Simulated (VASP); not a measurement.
Write the native input for VASP 6.6.1 that does the following.

```
Task                   : single point
Functional             : PBEsol
Potentials or basis    : VASP PAW PBE potentials, release 64 (Pa, Ge_d)
Cutoff                 : 520 eV
k mesh                 : 10 × 10 × 10
Occupations            : gaussian, width 0.05 eV
Spin                   : collinear spin
Starting moments       : [2.0, 0.0] μB
Dipole correction      : no
Further INCAR settings : ALGO = Normal; EDIFF = 1e-07; NBANDS = 24
```

The structure of PaGe lies in POSCAR:

```
PaGe
1.0
    3.6173544767      0.0000000000      0.0000000000
    0.0000000000      3.6173544767      0.0000000000
    0.0000000000      0.0000000000      3.6173544767
Pa Ge
1 1
Direct
    0.0000000000      0.0000000000      0.0000000000
    0.5000000000      0.5000000000      0.5000000000
```

These files were run (other wordings do the same):

INCAR

```
SYSTEM = PaGe
  PREC = Accurate
  ENCUT = 520
  EDIFF = 1E-7
  ISMEAR = 0
  SIGMA = 0.05
  LREAL = .FALSE.
  LASPH = .TRUE.
  NELM = 150
  ALGO = Normal
  ISIF = 2
  LWAVE = .FALSE.
  LCHARG = .TRUE.
  ISPIN = 2
  MAGMOM = 2 0
  LORBIT = 11
  LMAXMIX = 6
  GGA = PS
  LELF = .TRUE.
  LVHAR = .TRUE.
  NBANDS = 24
```

KPOINTS

```
regular mesh
0
G
  10 10 10
  0 0 0
```

Potentials or basis: VASP PAW PBE potentials, release 64 (Pa, Ge_d).

Run with:

```console
$ cat potpaw_PBE.64/Pa/POTCAR potpaw_PBE.64/Ge_d/POTCAR > POTCAR
$ mpirun -np 1 vasp_std > vasp.out
```

It gave:

The pressure is -11.0 GPa. The net moment is 0.38 μB per cell and the site moments are Pa +0.28; Ge +0.00 μB. The valence electrons inside the program's atomic spheres are Pa 10.54; Ge 12.38.

Caveat: the cell stands under tension; a moment this small can come from the mesh or the smearing; the PAW data sets were made with another functional, which shifts forces and pressure a little.

It took 71 s on 1 thread of Intel(R) Xeon(R) 6975P-C (Granite Rapids), with other jobs on the host, peak memory 0.27 GiB.
